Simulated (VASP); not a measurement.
# CdC2 (I4/mmm) in VASP: a series of runs

The runs below take CdC2 through single point, with PBEsol.

Program: VASP 6.6.1. These are calculated values, not measurements. Logs are shortened: lines on timing, memory, paths and dates and some standing lists are left out, and cuts for length are marked.

### 1 The cell of the first run

It takes space group I4/mmm (No. 139, tetragonal). The conventional cell has a = 3.555 Å, b = 3.555 Å, c = 5.529 Å, α = 90.00°, β = 90.00°, γ = 90.00°. Cd (site symmetry 4/mmm) has 10 C at 2.14 to 2.59 Å within 2.8 Å. Within 1.7 Å of C (site symmetry 4mm) lie 1 C at 1.25 Å.

### 2 Single point, PBEsol

INCAR

```
SYSTEM = CdC2
PREC = Accurate ; ENCUT = 700
EDIFF = 1E-6 ; ISMEAR = 0
SIGMA = 0.01 ; LREAL = .False.
LASPH = .True. ; NELM = 120
ALGO = Normal ; ISIF = 2
LWAVE = .False. ; LCHARG = .True.
GGA = PS ; LELF = .True.
LVHAR = .True. ; NBANDS = 21
GGA_COMPAT = .False.
```

KPOINTS

```
regular mesh
0
Gamma
  8 8 8
  0 0 0
```

POSCAR

```
CdC2
1.0
   -1.7772909251      1.7772909251      2.7644528323
    1.7772909251     -1.7772909251      2.7644528323
    1.7772909251      1.7772909251     -2.7644528323
Cd C
1 2
Direct
    0.0000000000      0.0000000000      0.0000000000
    0.6128279673      0.6128279673      0.0000000000
    0.3871720327      0.3871720327      0.0000000000
```

Potentials or basis: VASP PAW PBE potentials, release 64 (Cd_sv_GW, C).

Launch:

```console
$ cat potpaw_PBE.64/Cd_sv_GW/POTCAR potpaw_PBE.64/C/POTCAR > POTCAR
$ mpirun -np 1 vasp_std > vasp.out
```

OUTCAR:

```text
SYSTEM = CdC2
   PREC = Accurate
   ENCUT = 700
   EDIFF = 1E-6
   ISMEAR = 0
   LREAL = .False.
   LASPH = .True.
   NELM = 120
   ISIF = 2
   GGA = PS

 ion  position               nearest neighbor table
   1  0.000  0.000  0.000-   2 2.14   3 2.14
   2  0.613  0.613  0.000-   3 1.25   1 2.14
   3  0.387  0.387  0.000-   2 1.25   1 2.14

  LATTYP: Found a body centered tetragonal cell.
 ALAT       =     3.5545818502
 C/A-ratio  =     1.5554306801

  Lattice vectors:

 A1 = (  -1.7772909251,   1.7772909251,   2.7644528323)
 A2 = (   1.7772909251,  -1.7772909251,   2.7644528323)
 A3 = (   1.7772909251,   1.7772909251,  -2.7644528323)

Analysis of symmetry for initial positions (statically):
=====================================================================
 Subroutine PRICEL returns:
 Original cell was already a primitive cell.

 Routine SETGRP: Setting up the symmetry group for a
 body centered tetragonal supercell.

 Subroutine GETGRP returns: Found 16 space group operations
 (whereof 16 operations were pure point group operations)
 out of a pool of 16 trial point group operations.

The static configuration has the point symmetry D_4h.

Analysis of symmetry for dynamics (positions and initial velocities):
=====================================================================
 Subroutine PRICEL returns:
 Original cell was already a primitive cell.

 Routine SETGRP: Setting up the symmetry group for a
 body centered tetragonal supercell.

 Subroutine GETGRP returns: Found 16 space group operations
 (whereof 16 operations were pure point group operations)
 out of a pool of 16 trial point group operations.

The dynamic configuration has the point symmetry D_4h.

 Subroutine INISYM returns: Found 16 space group operations
 (whereof 16 operations are pure point group operations),
 and found     1 'primitive' translations

----------------------------------------------------------------------------------------

                                     Primitive cell

  volume of cell :      34.9290

  direct lattice vectors                    reciprocal lattice vectors
    -1.777290925  1.777290925  2.764452832     0.000000000  0.281327043  0.180867618
     1.777290925 -1.777290925  2.764452832     0.281327043  0.000000000  0.180867618
     1.777290925  1.777290925 -2.764452832     0.281327043  0.281327043  0.000000000

  length of vectors
     3.736271608  3.736271608  3.736271608     0.334451791  0.334451791  0.397856519

  position of ions in fractional coordinates (direct lattice)
     0.000000000  0.000000000  0.000000000
     0.612827967  0.612827967  0.000000000
     0.387172033  0.387172033  0.000000000

  ion indices of the primitive-cell ions
   primitive index   ion index
                 1           1
                 2           2
                 3           3

----------------------------------------------------------------------------------------

 KPOINTS: regular mesh

Automatic generation of k-mesh.
 Grid dimensions read from file:
 generate k-points for:    8    8    8

 Generating k-lattice:

  Cartesian coordinates                     Fractional coordinates (reciprocal lattice)
     0.000000000  0.035165880  0.022608452     0.125000000  0.000000000  0.000000000
     0.035165880  0.000000000  0.022608452     0.000000000  0.125000000  0.000000000
     0.035165880  0.035165880  0.000000000     0.000000000  0.000000000  0.125000000

  Length of vectors
     0.041806474  0.041806474  0.049732065

  Shift w.r.t. Gamma in fractional coordinates (k-lattice)
     0.000000000  0.000000000  0.000000000

 Subroutine IBZKPT returns following result:
 ===========================================

 Found     59 irreducible k-points:

 Following reciprocal coordinates:
            Coordinates               Weight
  0.000000  0.000000  0.000000      1.000000
  0.125000  0.000000  0.000000      8.000000
  0.250000  0.000000  0.000000      8.000000
  0.375000  0.000000  0.000000      8.000000
  0.500000  0.000000  0.000000      4.000000
  0.125000  0.125000  0.000000      8.000000
[... 16 lines left out ...]
  0.250000  0.125000  0.125000     16.000000
  0.375000  0.125000  0.125000      8.000000
 [... further k-points ...]
   k-points           NKPTS =     59   k-points in BZ     NKDIM =     59   number of bands    NBANDS=     21
   number of dos      NEDOS =    301   number of ions     NIONS =      3
   total plane-waves  NPLWV =  32768
   dimension x,y,z NGX =    32 NGY =   32 NGZ =   32
   dimension x,y,z NGXF=    64 NGYF=   64 NGZF=   64
   ions per type =               1   2
   NGX,Y,Z   is equivalent  to a cutoff of  14.24, 14.24, 14.24 a.u.
   NGXF,Y,Z  is equivalent  to a cutoff of  28.48, 28.48, 28.48 a.u.
 SYSTEM =  CdC2
   PREC   = accura    normal or accurate (medium, high low for compatibility)
   ISTART =      0    job   : 0-new  1-cont  2-samecut
   ICHARG =      2    charge: 1-file 2-atom 10-const
   ISPIN  =      1    spin polarized calculation?
   LNONCOLLINEAR =      F non collinear calculations
   LSORBIT =      F    spin-orbit coupling
   LASPH  =      T    aspherical Exc in radial PAW
   ENCUT  =  700.0 eV  51.45 Ry    7.17 a.u.   8.06  8.06  8.06*2*pi/ulx,y,z
   NELM   =    120;   NELMIN=  2; NELMDL= -5     # of ELM steps
   EDIFF  = 0.1E-05   stopping-criterion for ELM
   LREAL  =      F    real-space projection
[... 7 lines left out ...]
   TEBEG  =    0.0;   TEEND  =   0.0 temperature during run
   PSTRESS=    0.0 pullay stress
   NELECT =      28.0000    total number of electrons
   NUPDOWN=      -1.0000    fix difference up-down
   EMIN   =  10.00;   EMAX   =-10.00  energy-range for DOS
   EFERMI =   0.00;   METHOD = LEGACY
   ISMEAR =     0;   SIGMA  =   0.01  broadening in eV -4-tet -1-fermi 0-gaus
   EFERMI_NEDOS =   21; number of points for ismear=-14 and -15
   IALGO  =     38    algorithm
   IMIX   =      4    mixing-type and parameters
     AMIX     =   0.40;   BMIX     =  1.00
     AMIX_MAG =   1.60;   BMIX_MAG =  1.00
  volume/ion in A,a.u.               =      11.64        78.57
  Fermi-wavevector in a.u.,A,eV,Ry     =   1.520777  2.873851 31.467032  2.312762
  Thomas-Fermi vector in A             =   2.629581
   LORBIT       =      0    0 simple, 1 ext, 2 COOP (PROOUT), +10 PAW based schemes
   GGA     = PS    functional components
   LHFCALC =     F    Hartree Fock is set to
   AEXX    =    0.0000 exact exchange contribution
   IVDW    =     0    specifies the selected vdW correction
   LEPSILON=     F    determine dielectric tensor
   LRPA    =     F    only Hartree local field effects (RPA)
 non-spin polarized calculation
 Gauss-broadening in eV      SIGMA  =   0.01
  energy-cutoff  :      700.00
  volume of cell :       34.93
 maximum number of plane-waves:      1484
   NGX = 17   NGY = 17   NGZ = 17

 number of electron      28.0000004 magnetization

 Free energy of the ion-electron system (eV)
  ---------------------------------------------------
  ext. energy  EPLUGINS =         0.00000000
  ---------------------------------------------------
  free energy    TOTEN  =       -16.62654221 eV

  energy without entropy =      -16.62654221  energy(sigma->0) =      -16.62654221

 E-fermi :   6.2724     XC(G=0): -11.8707

 val. band max:        6.0316995430   @ k =  -0.2500   0.3750   0.2500
 cond. band min:       7.9421559581   @ k =   0.5000   0.5000   0.0000
 fundamental gap:      1.9104564151
 Fermi energy:         6.2724354000

 k-point     1 :       0.0000    0.0000    0.0000
  band No.  band energies     occupation
      1     -95.8751      2.00000
      2     -56.9999      2.00000
      3     -56.9999      2.00000
      4     -56.9325      2.00000
      5      -9.6862      2.00000
      6      -3.1819      2.00000
[... 13 lines left out ...]
     20      17.4933      0.00000
     21      17.9728      0.00000

 k-point     2 :       0.1250    0.0000    0.0000
  band No.  band energies     occupation
      1     -95.8751      2.00000
      2     -57.0005      2.00000
      3     -57.0000      2.00000
      4     -56.9327      2.00000
      5      -9.5604      2.00000
      6      -3.2296      2.00000
[... 13 lines left out ...]
     20      17.0426      0.00000
     21      17.1772      0.00000

 k-point     3 :       0.2500    0.0000    0.0000
  band No.  band energies     occupation
      1     -95.8750      2.00000
      2     -57.0019      2.00000
      3     -57.0001      2.00000
      4     -56.9333      2.00000
      5      -9.2289      2.00000
      6      -3.4080      2.00000
[... 13 lines left out ...]
     20      17.1952      0.00000
     21      18.6864      0.00000

 k-point     4 :       0.3750    0.0000    0.0000
  band No.  band energies     occupation
      1     -95.8749      2.00000
      2     -57.0033      2.00000
      3     -57.0002      2.00000
      4     -56.9338      2.00000
      5      -8.8443      2.00000
      6      -3.6838      2.00000
[... 13 lines left out ...]
     20      17.9995      0.00000
     21      20.3411      0.00000

 k-point     5 :       0.5000    0.0000    0.0000
  band No.  band energies     occupation
      1     -95.8749      2.00000
      2     -57.0038      2.00000
      3     -57.0003      2.00000
      4     -56.9340      2.00000
      5      -8.6629      2.00000
      6      -3.8364      2.00000
[... 13 lines left out ...]
     20      18.3386      0.00000
     21      21.1403      0.00000
[... 382 lines left out ...]
     20      18.4891      0.00000
     21      21.8878      0.00000

 k-point    22 :       0.1250    0.1250    0.1250
  band No.  band energies     occupation
      1     -95.8749      2.00000
      2     -57.0021      2.00000
      3     -57.0015      2.00000
      4     -56.9334      2.00000
      5      -9.0312      2.00000
      6      -3.3291      2.00000
[... 13 lines left out ...]
     20      18.8777      0.00000
     21      19.6600      0.00000

 k-point    23 :       0.2500    0.1250    0.1250
  band No.  band energies     occupation
      1     -95.8749      2.00000
      2     -57.0032      2.00000
      3     -57.0018      2.00000
      4     -56.9338      2.00000
      5      -8.7850      2.00000
      6      -3.5291      2.00000
[... 13 lines left out ...]
     20      19.8223      0.00000
     21      20.8256      0.00000

 k-point    24 :       0.3750    0.1250    0.1250
  band No.  band energies     occupation
      1     -95.8749      2.00000
      2     -57.0037      2.00000
      3     -57.0019      2.00000
      4     -56.9339      2.00000
      5      -8.6775      2.00000
      6      -3.6163      2.00000
[... 13 lines left out ...]
     20      20.1171      0.00000
     21      20.8640      0.00000

 [... further k-points ...]
[... 5 lines left out ...]
  --------------------------------------------------------------------------------------
  -------------------------------------------------------------------------------------
  Total        4.7784642      4.7784642      4.8833414      0.0000000     -0.0000000      0.0000000
  in kB      219.1859411    219.1859411    223.9966120      0.0000000     -0.0000000      0.0000000
  external PRESSURE =     220.7894981 kB  Pullay stress =       0.0000000 kB

 VOLUME and BASIS-vectors are now :
 -----------------------------------------------------------------------------
  energy-cutoff  :      700.00
  volume of cell :       34.93
      direct lattice vectors                 reciprocal lattice vectors
    -1.777290925  1.777290925  2.764452832     0.000000000  0.281327043  0.180867618
     1.777290925 -1.777290925  2.764452832     0.281327043  0.000000000  0.180867618
     1.777290925  1.777290925 -2.764452832     0.281327043  0.281327043  0.000000000

 POSITION                                       TOTAL-FORCE (eV/Angst)
 -----------------------------------------------------------------------------------
      0.00000      0.00000      0.00000         0.000000      0.000000      0.000000
      0.00000      0.00000      3.38827        -0.000000     -0.000000      0.141006
      0.00000      0.00000      2.14064        -0.000000     -0.000000     -0.141006
 -----------------------------------------------------------------------------------
    total drift:                               -0.000000     -0.000000     -0.000000

  FREE ENERGIE OF THE ION-ELECTRON SYSTEM (eV)
  ---------------------------------------------------
  free  energy   TOTEN  =       -16.6265422126 eV

  energy  without entropy=      -16.6265422126  energy(sigma->0) =      -16.62654221
```

Wall time 28 s (1 thread of Intel Xeon 6975P-C (Granite Rapids), shared host); peak memory 0.23 GiB.

What came out:

```
Free energy            : -16.6265 eV
Pressure               : 22.1 GPa
Largest force          : 0.141 eV/Å
Band gap on the k mesh : 1.91 eV (least direct gap 2.87 eV)
```

Forces on the atoms (eV/Å):
```
Cd   0.000  0.000  0.000
C    0.000  0.000  0.141
C    0.000  0.000 -0.141
```

Levels at points of the mesh, in eV from the valence-band top:
| k point | band 10 | band 11 | band 12 | band 13 | band 14 | band 15 | band 16 | band 17 | band 18 | band 19 |
| --- | --- | --- | --- | --- | --- | --- | --- | --- | --- | --- |
| (0.00, 0.00, 0.00) | -8.01 | -4.95 | -3.79 | -2.57 | -2.57 | 3.78 | 3.78 | 7.02 | 9.39 | 10.11 |
| (0.50, 0.00, 0.00) | -7.87 | -6.37 | -4.09 | -1.68 | -1.56 | 2.99 | 3.61 | 6.09 | 6.64 | 10.18 |
| (0.50, 0.50, 0.00) | -7.39 | -6.40 | -5.76 | -3.80 | -3.27 | 1.91 | 5.82 | 6.43 | 9.35 | 9.54 |
| (0.50, 0.50, 0.50) | -7.78 | -7.78 | -4.28 | -4.28 | -1.40 | 2.59 | 6.42 | 6.42 | 7.13 | 12.18 |

Caveat: the cell stands under pressure; the PAW data sets were made with another functional, which shifts forces and pressure a little.

### 3 Single point, PBEsol

This run uses another cell than the first one, of 14.55 Å³/atom.

INCAR

```
SYSTEM = CdC2
ALGO     = Normal         ! electronic algorithm
EDIFF    = 1E-6           ! SCF threshold, eV
ENCUT    = 700            ! plane-wave cutoff, eV
GGA      = PS             ! functional
GGA_COMPAT= .False.      
ISIF     = 2              ! what is computed and relaxed
ISMEAR   = 0              ! smearing method
LASPH    = .True.         ! aspherical terms in the spheres
LCHARG   = .True.         ! write CHGCAR
LELF     = .True.         ! ELF
LREAL    = .False.        ! projectors in reciprocal space
LVHAR    = .True.       
LWAVE    = .False.        ! write WAVECAR
NBANDS   = 21             ! bands
NELM     = 120            ! most SCF steps
PREC     = Accurate       ! precision mode
SIGMA    = 0.01           ! smearing width, eV
```

KPOINTS

```
k-points
0
Gamma
  8 8 8
  0 0 0
```

POSCAR

```
CdC2
1.0
   -2.0000436685      2.0000436685      2.7275273229
    2.0000436685     -2.0000436685      2.7275273229
    2.0000436685      2.0000436685     -2.7275273229
Cd C
1 2
Direct
    0.0000000000      0.0000000000      0.0000000000
    0.6141708895      0.6141708895      0.0000000000
    0.3858291105      0.3858291105      0.0000000000
```

Potentials or basis: VASP PAW PBE potentials, release 64 (Cd_sv_GW, C).

Launch:

```console
$ cat potpaw_PBE.64/Cd_sv_GW/POTCAR potpaw_PBE.64/C/POTCAR > POTCAR
$ mpirun -np 1 vasp_std > vasp.out
```

Run time: 65 s. Hardware: 1 thread of AMD EPYC 9R45 (Zen 5), shared host; peak memory 0.24 GiB.

It converged, with:

* Free energy: -17.1979 eV
* Pressure: 3.1 GPa
* Largest force: 0.132 eV/Å
* Band gap on the k mesh: 3.23 eV (least direct gap 3.83 eV)

Forces on the atoms (eV/Å):
```
Cd   0.000  0.000  0.000
C    0.000  0.000  0.132
C    0.000  0.000 -0.132
```

Stress tensor (GPa, compression positive):
```
2.93 0.00 0.00
0.00 2.93 0.00
0.00 0.00 3.31
```

Levels at points of the mesh, in eV from the valence-band top:
```tsv
k point	band 11	band 12	band 13	band 14	band 15	band 16	band 17	band 18
(0.00, 0.00, 0.00)	-4.17	-3.64	-1.40	-1.40	4.70	4.70	6.95	9.94
(0.50, 0.00, 0.00)	-5.09	-2.83	-1.26	-0.93	3.23	4.09	6.00	7.29
(0.50, 0.50, 0.00)	-4.86	-4.36	-2.68	-1.92	3.30	6.44	7.24	7.96
(0.50, 0.50, 0.50)	-6.39	-2.98	-2.98	-1.58	3.87	7.04	7.04	7.05
```

Caveat: the cell stands under pressure; the PAW data sets were made with another functional, which shifts forces and pressure a little. A k mesh can miss the band edges.
